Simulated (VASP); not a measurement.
Set up this calculation in VASP 6.6.1, as the native input.

| Property | Result |
| --- | --- |
| Task | single point |
| Functional | PBEsol |
| Dispersion | D3(BJ) |
| Potentials or basis | VASP PAW PBE potentials, release 64 (Se, W_sv) |
| Cutoff | 400 eV |
| k mesh | 12 × 12 × 1 |
| Occupations | gaussian, width 0.03 eV |
| Spin | no spin polarisation |
| Dipole correction | yes |
| Further INCAR settings | ALGO = Normal; EDIFF = 1e-06; NBANDS = 20; NELMDL = -8 |

The structure of WSe2 lies in POSCAR:

```
WSe2
1.0
    3.2404417638      0.0000000000      0.0000000000
   -1.6202208819      2.8063048870      0.0000000000
    0.0000000000      0.0000000000     30.5199999966
Se W
2 1
Direct
    0.6666666667      0.3333333333      0.2293356804
    0.6666666667      0.3333333333      0.3394716591
    0.3333333333      0.6666666667      0.2844036698
```

These files were run (other wordings do the same):

INCAR

```
SYSTEM = WSe2
PREC = Accurate
ENCUT = 400
EDIFF = 1E-6
ISMEAR = 0
SIGMA = 0.03
LREAL = .False.
LASPH = .True.
NELM = 120
ALGO = Normal
ISIF = 2
LWAVE = .False.
LCHARG = .False.
LDIPOL = .True.
IDIPOL = 3
DIPOL = 0.5 0.5 0.284
GGA = PS
IVDW = 12
NBANDS = 20
GGA_COMPAT = .False.
NELMDL = -8
```

KPOINTS

```
Automatic mesh
0
Gamma
  12 12 1
  0 0 0
```

Potentials or basis: VASP PAW PBE potentials, release 64 (Se, W_sv).

Run with:

```bash
$ cat potpaw_PBE.64/Se/POTCAR potpaw_PBE.64/W_sv/POTCAR > POTCAR
$ mpirun -np 1 vasp_std > vasp.out
```

Results of the run:

```json
{"Largest force": "0.065 eV/Å", "Band gap on the k mesh": "1.65 eV (least direct gap 1.81 eV)", "Dispersion energy per atom": "-0.292 eV"}
```

Caveat: the PAW data sets were made with another functional, which shifts forces and pressure a little; spin-orbit coupling is left out, which moves the levels of the heavy elements.

Run time: 110 s on 1 thread of Intel Xeon 8481C, with other jobs on the host, peak memory 0.37 GiB.
